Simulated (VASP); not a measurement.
# ZrTeSe in VASP: a series of runs

Aim: see how the results for ZrTeSe move with the level of theory and the settings. Levels: PBEsol, LDA. Tasks: relaxation of cell and atoms.

Program: VASP 6.6.1. These are calculated values, not measurements. Logs are shortened: lines on timing, memory, paths and dates and some standing lists are left out, and cuts for length are marked.

## (1) The cell of the first run

The cell holds a slab with vacuum, 3 atoms: a = 3.870 Å, b = 3.870 Å, c = 31.086 Å, α = 90.00°, β = 90.00°, γ = 120.00°.

## (2) Relaxation of cell and atoms, PBEsol

The input, INCAR:

```
ALGO = Normal
DIPOL = 0.5 0.5 0.290
EDIFF = 1E-7
EDIFFG = -0.005
ENCUT = 600
GGA = PS
IBRION = 2
IDIPOL = 3
ISIF = 3
ISMEAR = -1
LASPH = T
LCHARG = F
LDIPOL = T
LREAL = F
LWAVE = F
NELM = 100
NSW = 80
PREC = Accurate
SIGMA = 0.02
```

The input, KPOINTS:

```
k-points
0
Gamma
  12 12 1
```

The input, POSCAR:

```
ZrTeSe
1.0
    3.8696581839      0.0000000000      0.0000000000
   -1.9348290919      3.3512222912      0.0000000000
    0.0000000000      0.0000000000     31.0863133048
Zr Se Te
1 1 1
Direct
    0.0000000000      0.0000000000      0.2939052998
    0.3333333333      0.6666666667      0.3419576816
    0.6666666667      0.3333333333      0.2326864583
```

Potentials or basis: VASP PAW PBE potentials, release 64 (Zr_sv, Se, Te).

Command:

```sh
$ cat potpaw_PBE.64/Zr_sv/POTCAR potpaw_PBE.64/Se/POTCAR potpaw_PBE.64/Te/POTCAR > POTCAR
$ mpirun -np 1 vasp_std > vasp.out
```

OUTCAR:

```text
EDIFF = 1E-7
   EDIFFG = -0.005
   ENCUT = 600
   GGA = PS
   IBRION = 2
   ISIF = 3
   ISMEAR = -1
   LASPH = T
   LREAL = F
   NELM = 100
   NSW = 80
   PREC = Accurate

 ion  position               nearest neighbor table
   1  0.000  0.000  0.294-   2 2.69   2 2.69   2 2.69   3 2.93   3 2.93   3 2.93
   2  0.333  0.667  0.342-   1 2.69   1 2.69   1 2.69
   3  0.667  0.333  0.233-   1 2.93   1 2.93   1 2.93

  LATTYP: Found a hexagonal cell.
 ALAT       =     3.8696581839
 C/A-ratio  =     8.0333486389

  Lattice vectors:

 A1 = (   3.8696581839,   0.0000000000,   0.0000000000)
 A2 = (  -1.9348290919,   3.3512222912,   0.0000000000)
 A3 = (   0.0000000000,   0.0000000000,  31.0863133048)

Analysis of symmetry for initial positions (statically):
=====================================================================
 Subroutine PRICEL returns:
 Original cell was already a primitive cell.

 Routine SETGRP: Setting up the symmetry group for a
 hexagonal supercell.

 Subroutine GETGRP returns: Found  6 space group operations
 (whereof  6 operations were pure point group operations)
 out of a pool of 24 trial point group operations.

The static configuration has the point symmetry C_3v.

Analysis of symmetry for dynamics (positions and initial velocities):
=====================================================================
 Subroutine PRICEL returns:
 Original cell was already a primitive cell.

 Routine SETGRP: Setting up the symmetry group for a
 hexagonal supercell.

 Subroutine GETGRP returns: Found  6 space group operations
 (whereof  6 operations were pure point group operations)
 out of a pool of 24 trial point group operations.

The dynamic configuration has the point symmetry C_3v.

 Subroutine INISYM returns: Found  6 space group operations
 (whereof  6 operations are pure point group operations),
 and found     1 'primitive' translations

----------------------------------------------------------------------------------------

                                     Primitive cell

  volume of cell :     403.1299

  direct lattice vectors                    reciprocal lattice vectors
     3.869658184  0.000000000  0.000000000     0.258420758  0.149199294  0.000000000
    -1.934829092  3.351222291  0.000000000     0.000000000  0.298398588  0.000000000
     0.000000000  0.000000000 31.086313305     0.000000000  0.000000000  0.032168498

  length of vectors
     3.869658184  3.869658184 31.086313305     0.298398588  0.298398588  0.032168498

  position of ions in fractional coordinates (direct lattice)
     0.000000000  0.000000000  0.293905300
     0.333333333  0.666666667  0.341957682
     0.666666667  0.333333333  0.232686458

  ion indices of the primitive-cell ions
   primitive index   ion index
                 1           1
                 2           2
                 3           3

----------------------------------------------------------------------------------------

 KPOINTS: k-points

Automatic generation of k-mesh.
 Grid dimensions read from file:
 generate k-points for:   12   12    1

 Generating k-lattice:

  Cartesian coordinates                     Fractional coordinates (reciprocal lattice)
     0.021535063  0.012433275  0.000000000     0.083333333  0.000000000  0.000000000
     0.000000000  0.024866549  0.000000000     0.000000000  0.083333333  0.000000000
     0.000000000  0.000000000  0.032168498     0.000000000  0.000000000  1.000000000

  Length of vectors
     0.024866549  0.024866549  0.032168498

  Shift w.r.t. Gamma in fractional coordinates (k-lattice)
     0.000000000  0.000000000  0.000000000

 Subroutine IBZKPT returns following result:
 ===========================================

 Found     19 irreducible k-points:

 Following reciprocal coordinates:
            Coordinates               Weight
  0.000000  0.000000  0.000000      1.000000
  0.083333  0.000000  0.000000      6.000000
  0.166667  0.000000  0.000000      6.000000
  0.250000  0.000000  0.000000      6.000000
  0.333333  0.000000  0.000000      6.000000
  0.416667  0.000000  0.000000      6.000000
[... 11 lines left out ...]
  0.333333  0.250000  0.000000     12.000000
  0.333333  0.333333  0.000000      2.000000
   k-points           NKPTS =     19   k-points in BZ     NKDIM =     19   number of bands    NBANDS=     16
   number of dos      NEDOS =    301   number of ions     NIONS =      3
   total plane-waves  NPLWV = 256000
   dimension x,y,z NGX =    32 NGY =   32 NGZ =  250
   dimension x,y,z NGXF=    64 NGYF=   64 NGZF=  500
   ions per type =               1   1   1
   NGX,Y,Z   is equivalent  to a cutoff of  13.75, 13.75, 13.37 a.u.
   NGXF,Y,Z  is equivalent  to a cutoff of  27.50, 27.50, 26.74 a.u.
 SYSTEM =  unknown system
   PREC   = accura    normal or accurate (medium, high low for compatibility)
   ISTART =      0    job   : 0-new  1-cont  2-samecut
   ICHARG =      2    charge: 1-file 2-atom 10-const
   ISPIN  =      1    spin polarized calculation?
   LNONCOLLINEAR =      F non collinear calculations
   LSORBIT =      F    spin-orbit coupling
   LASPH  =      T    aspherical Exc in radial PAW
   ENCUT  =  600.0 eV  44.10 Ry    6.64 a.u.   7.73  7.73 62.09*2*pi/ulx,y,z
   NELM   =    100;   NELMIN=  2; NELMDL= -5     # of ELM steps
   EDIFF  = 0.1E-06   stopping-criterion for ELM
   LREAL  =      F    real-space projection
   EDIFFG = -.5E-02   stopping-criterion for IOM
   NSW    =     80    number of steps for IOM
   IBRION =      2    ionic relax: 0-MD 1-quasi-New 2-CG
   NFREE  =      1    steps in history (QN), initial steepest desc. (CG)
   ISIF   =      3    stress and relaxation
   ISYM   =      2    0-nonsym 1-usesym 2-fastsym
   POTIM  = 0.5000    time-step for ionic-motion
   TEBEG  =    0.0;   TEEND  =   0.0 temperature during run
   PSTRESS=    0.0 pullay stress
   NELECT =      24.0000    total number of electrons
   NUPDOWN=      -1.0000    fix difference up-down
   EMIN   =  10.00;   EMAX   =-10.00  energy-range for DOS
   EFERMI =   0.00;   METHOD = LEGACY
   ISMEAR =    -1;   SIGMA  =   0.02  broadening in eV -4-tet -1-fermi 0-gaus
   EFERMI_NEDOS =   21; number of points for ismear=-14 and -15
   IALGO  =     38    algorithm
   IMIX   =      4    mixing-type and parameters
     AMIX     =   0.40;   BMIX     =  1.00
     AMIX_MAG =   1.60;   BMIX_MAG =  1.00
  volume/ion in A,a.u.               =     134.38       906.82
  Fermi-wavevector in a.u.,A,eV,Ry     =   0.639239  1.207987  5.559709  0.408627
  Thomas-Fermi vector in A             =   1.704848
   LORBIT       =      0    0 simple, 1 ext, 2 COOP (PROOUT), +10 PAW based schemes
   GGA     = PS    functional components
   LHFCALC =     F    Hartree Fock is set to
   AEXX    =    0.0000 exact exchange contribution
   IVDW    =     0    specifies the selected vdW correction
   LEPSILON=     F    determine dielectric tensor
   LRPA    =     F    only Hartree local field effects (RPA)
 conjugate gradient relaxation of ions
 non-spin polarized calculation
  energy-cutoff  :      600.00
  volume of cell :      403.13
 maximum number of plane-waves:     13571
 NGX is ok and might be reduce to    32
   NGX = 15   NGY = 15   NGZ =125

--------------------------------------- Ionic step        1  -------------------------------------------

 number of electron      23.9999999 magnetization

 Free energy of the ion-electron system (eV)
  ---------------------------------------------------
  ext. energy  EPLUGINS =         0.00000000
  ---------------------------------------------------
  free energy    TOTEN  =       -19.68222051 eV

  energy without entropy =      -19.68088425  energy(sigma->0) =      -19.68155238

------------------------ aborting loop because EDIFF is reached ----------------------------------------

  FORCE on cell =-STRESS in cart. coord.  units (eV):
  Direction    XX          YY          ZZ          XY          YZ          ZX
  --------------------------------------------------------------------------------------
  -------------------------------------------------------------------------------------
  Total       -1.2786329     -1.2786329     -1.1649348     -0.0000000      0.0000000      0.0000000
  in kB       -5.0817279     -5.0817279     -4.6298522     -0.0000000      0.0000000      0.0000000
  external PRESSURE =      -4.9311026 kB  Pullay stress =       0.0000000 kB
[... 55 lines left out ...]
  FREE ENERGIE OF THE ION-ELECTRON SYSTEM (eV)
  ---------------------------------------------------
  free  energy   TOTEN  =       -19.6780525198 eV

  energy  without entropy=      -19.6764009075  energy(sigma->0) =      -19.67722671

 dipolmoment           0.000000      0.000000      0.004388 electrons x Angstroem

--------------------------------------- Ionic step        3  -------------------------------------------

 number of electron      24.0000000 magnetization

------------------------ aborting loop because EDIFF is reached ----------------------------------------
[... 26 lines left out ...]
  FREE ENERGIE OF THE ION-ELECTRON SYSTEM (eV)
  ---------------------------------------------------
  free  energy   TOTEN  =       -19.7033442772 eV

  energy  without entropy=      -19.7018818904  energy(sigma->0) =      -19.70261308

 dipolmoment          -0.000000      0.000000     -0.000020 electrons x Angstroem

[... ionic steps 4 to 14 ...]

--------------------------------------- Ionic step       15  -------------------------------------------

 number of electron      24.0000000 magnetization

------------------------ aborting loop because EDIFF is reached ----------------------------------------
[... 34 lines left out ...]
 number of electron      24.0000000 magnetization

------------------------ aborting loop because EDIFF is reached ----------------------------------------

 vacuum level on the upper side and lower side of the slab       (xc-potential included)         0.000        -0.015

  FORCE on cell =-STRESS in cart. coord.  units (eV):
  Direction    XX          YY          ZZ          XY          YZ          ZX
  --------------------------------------------------------------------------------------
  -------------------------------------------------------------------------------------
  Total        0.0071491      0.0071491      0.0060470      0.0000000      0.0000000     -0.0000000
  in kB        0.0293690      0.0293690      0.0248412      0.0000000      0.0000000     -0.0000000
  external PRESSURE =       0.0278597 kB  Pullay stress =       0.0000000 kB
[... 24 lines left out ...]
--------------------------------------- Ionic step       17  -------------------------------------------

 number of electron      24.0000000 magnetization

 dipolmoment           0.000000     -0.000000      0.000991 electrons x Angstroem

 Free energy of the ion-electron system (eV)
  ---------------------------------------------------
  ext. energy  EPLUGINS =         0.00000000
  ---------------------------------------------------
  free energy    TOTEN  =       -19.70400972 eV

  energy without entropy =      -19.70167187  energy(sigma->0) =      -19.70284079

 E-fermi :  -2.6970     XC(G=0):  -2.3724

 val. band max:       -2.7133123793   @ k =   0.5000   0.0000   0.0000
 cond. band min:      -2.6725737951   @ k =   0.4167   0.0000   0.0000
 fundamental gap:      0.0407385842
 Fermi energy:        -2.6970130380

 k-point     1 :       0.0000    0.0000    0.0000
  band No.  band energies     occupation
      1     -52.1890      2.00000
      2     -30.2693      2.00000
      3     -30.1903      2.00000
      4     -30.1903      2.00000
      5     -15.9360      2.00000
      6     -14.0000      2.00000
[... 340 lines left out ...]
      5     -15.2595      2.00000
      6     -12.9075      2.00000
[... 8 lines left out ...]
     15      -0.7984      0.00000
     16       0.9364      0.00000

------------------------ aborting loop because EDIFF is reached ----------------------------------------

 vacuum level on the upper side and lower side of the slab       (xc-potential included)        -0.087        -0.099

  FORCE on cell =-STRESS in cart. coord.  units (eV):
  Direction    XX          YY          ZZ          XY          YZ          ZX
  --------------------------------------------------------------------------------------
  -------------------------------------------------------------------------------------
  Total        0.0045106      0.0045106      0.0038814      0.0000000      0.0000000     -0.0000000
  in kB        0.0185254      0.0185254      0.0159413      0.0000000      0.0000000     -0.0000000
  external PRESSURE =       0.0176640 kB  Pullay stress =       0.0000000 kB
[... 18 lines left out ...]
  FREE ENERGIE OF THE ION-ELECTRON SYSTEM (eV)
  ---------------------------------------------------
  free  energy   TOTEN  =       -19.7040097199 eV

  energy  without entropy=      -19.7016718664  energy(sigma->0) =      -19.70284079

 reached required accuracy - stopping structural energy minimisation

 vacuum level on the upper side and lower side of the slab         2.171         2.159
```

Wall time 48 min (1 thread of Intel Xeon Platinum 8259CL at 2.50GHz (Skylake/Cascade Lake), shared host); peak memory 0.75 GiB.

Results:

```yaml
Free_energy: -19.7040 eV
Relaxed_cell: a = 3.815 Å, b = 3.815 Å, c = 30.952 Å, α = 90.00°, β = 90.00°, γ = 120.00°
Space_group_after_relaxing_to_0.1_Å: P3m1 (No. 156)
Energy_gained_by_relaxing: 7.3 meV/atom
Ionic_steps: 17
Band_gap_on_the_k_mesh: zero (bands 12 and 13 overlap by 0.41 eV)
```

Forces in eV/Å, atoms in the order of the input:
```
Zr   0.000  0.000  0.002
Se   0.000  0.000  0.001
Te   0.000  0.000 -0.003
```

The path:
```
step  energy change (eV)  largest force (eV/Å)  pressure (GPa)  volume (Å³)
   1              0.0000                0.3527           -0.49       403.13
   2              0.0042                0.4920            0.59       379.48
   3             -0.0211                0.0327           -0.01       391.57
   4             -0.0211                0.0406            0.00       391.34
   5             -0.0215                0.0315            0.00       390.94
   6             -0.0217                0.0231            0.01       390.48
   7             -0.0217                0.0231            0.01       389.53
   8             -0.0218                0.0196            0.01       389.94
   9             -0.0218                0.0188            0.01       390.02
  10             -0.0218                0.0094           -0.01       390.34
  11             -0.0218                0.0058            0.00       390.19
  12             -0.0218                0.0052            0.00       390.20
  13             -0.0218                0.0038           -0.01       390.27
  14             -0.0218                0.0047            0.00       390.21
  15             -0.0218                0.0050            0.00       390.20
  16             -0.0218                0.0080            0.00       390.01
  17             -0.0218                0.0027            0.00       390.10
```

Final structure:
```
CELL_PARAMETERS angstrom
3.81488 0.00000 0.00000
-1.90744 3.30378 0.00000
0.00000 0.00000 30.95156
ATOMIC_POSITIONS crystal
Zr 0.00000 0.00000 0.29385
Se 0.33333 0.66667 0.34190
Te 0.66667 0.33333 0.23280
```

Caveat: the PAW data sets were made with another functional, which shifts forces and pressure a little; spin-orbit coupling is left out, which moves the levels of the heavy elements.

## (3) Relaxation of cell and atoms, LDA

The input, INCAR:

```
SYSTEM = ZrTeSe
ALGO = Normal
DIPOL = 0.5 0.5 0.290
EDIFF = 1E-6
EDIFFG = -0.005
ENCUT = 600
IBRION = 2
IDIPOL = 3
ISIF = 3
ISMEAR = -1
LASPH = .True.
LCHARG = .False.
LDIPOL = .True.
LREAL = .False.
LWAVE = .False.
NELM = 100
NSW = 80
PREC = Accurate
SIGMA = 0.02
```

The input, KPOINTS:

```
k-points
0
Gamma
  12 12 1
  0 0 0
```

POSCAR is that of step 2.

Potentials or basis: VASP PAW LDA potentials, release 64 (Zr_sv, Se, Te).

Command:

```sh
$ cat potpaw_LDA.64/Zr_sv/POTCAR potpaw_LDA.64/Se/POTCAR potpaw_LDA.64/Te/POTCAR > POTCAR
$ mpirun -np 1 vasp_std > vasp.out
```

It took 35 min on 1 thread of Intel Xeon Platinum 8259CL at 2.50GHz (Skylake/Cascade Lake), shared host; peak memory 0.57 GiB.

Results (log left out):

```yaml
Free_energy: -20.4109 eV
Relaxed_cell: a = 3.763 Å, b = 3.763 Å, c = 31.015 Å, α = 90.00°, β = 90.00°, γ = 120.00°
Space_group_after_relaxing_to_0.1_Å: P3m1 (No. 156)
Energy_gained_by_relaxing: 20.5 meV/atom
Ionic_steps: 21
Band_gap_on_the_k_mesh: zero (bands 12 and 13 overlap by 0.56 eV)
```

Forces on the atoms (eV/Å):
```
Zr   0.000  0.000  0.002
Se   0.000  0.000 -0.003
Te   0.000  0.000  0.001
```

The path:
```
step  energy change (eV)  largest force (eV/Å)  pressure (GPa)  volume (Å³)
   1              0.0000                0.5618           -0.82       403.13
   2              0.0171                0.8793            1.09       364.45
   3             -0.0580                0.0642           -0.02       384.32
   4             -0.0580                0.0779           -0.01       383.95
   5             -0.0592                0.0517            0.00       383.28
   6             -0.0604                0.0734            0.00       381.99
   7             -0.0592                0.2182            0.00       379.37
   8             -0.0606                0.1027            0.00       381.42
   9             -0.0607                0.1257            0.00       380.98
  10             -0.0613                0.0132            0.00       380.09
  11             -0.0613                0.0191            0.00       380.14
  12             -0.0613                0.0210            0.00       380.16
  13             -0.0612                0.0733            0.00       380.57
  14             -0.0613                0.0231            0.00       380.17
  15             -0.0614                0.0089            0.00       380.24
  16             -0.0614                0.0083            0.00       380.25
  17             -0.0614                0.0085            0.00       380.27
  18             -0.0614                0.0082            0.00       380.26
  19             -0.0614                0.0080            0.00       380.25
  20             -0.0614                0.0080            0.00       380.25
  21             -0.0614                0.0028            0.00       380.39
```

Final structure:
```
Zr Se Te
1.0
     3.76328    0.00000    0.00000
    -1.88164    3.25910    0.00000
     0.00000    0.00000   31.01470
Zr Se Te
1 1 1
Direct
  0.00000 0.00000 0.29388
  0.33333 0.66667 0.34201
  0.66667 0.33333 0.23266
```

Levels at points of the mesh, in eV from the Fermi level:
```csv
k point,band 9,band 10,band 11,band 12,band 13,band 14,band 15,band 16
"(0.00, 0.00, 0.00)",-2.69,-1.78,0.50,0.50,0.76,0.76,1.12,3.96
"(0.50, 0.00, 0.00)",-3.00,-2.74,-1.86,-0.85,-0.06,2.37,2.72,4.12
```

Caveat: spin-orbit coupling is left out, which moves the levels of the heavy elements.
